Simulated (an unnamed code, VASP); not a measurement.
InPd: VASP beside the unnamed code

```
In Pd
1.0
     3.27188    0.00000    0.00000
     0.00000    3.27188    0.00000
     0.00000    0.00000    3.27188
In Pd
1 1
Direct
  0.00000 0.00000 0.00000
  0.50000 0.50000 0.50000
```

Alike in both runs: task single point; functional PBE; k mesh 7 × 7 × 7; occupations fermi-dirac, width 0.05 eV; no spin polarisation.

|  | VASP | unnamed code |
| --- | --- | --- |
| version | VASP 6.6.1 | unnamed code |
| potentials or method | VASP PAW PBE potentials, release 64 (In_d, Pd) | unnamed-code PAW |
| plane-wave cutoff (eV) | 500 | 420 |
| valence electrons in the cell | 23 | 31 |

VASP gave:

```
gap on the k mesh at the Fermi level (eV) : none
pressure (GPa)                            : 4.0
```

Task: Estimate the unnamed code's values.

Result: gap on the k mesh at the Fermi level (eV): none; pressure (GPa): 3.9.

A gap of «none» marks a metal or a gap that the smearing closes. With one functional, cell and mesh, what is left measures potentials, basis and numerics. VASP's potentials hold 23 valence electrons a cell and the unnamed code's 31, so a difference there can come from the potentials and not from the codes.

Time and hardware:

- unnamed code: 0.5 s of wall time on 2 threads of an Arm Neoverse V2, started by `dft run input.yaml --threads 2 --pin off --max-ram 5632MiB --backend cpu --events-out ev --progress --plain --runs-dir out`.

Each time is that of a single run on a shared host, so it is rough. A run may also have computed things that aren't shown. The unnamed code was a development build.
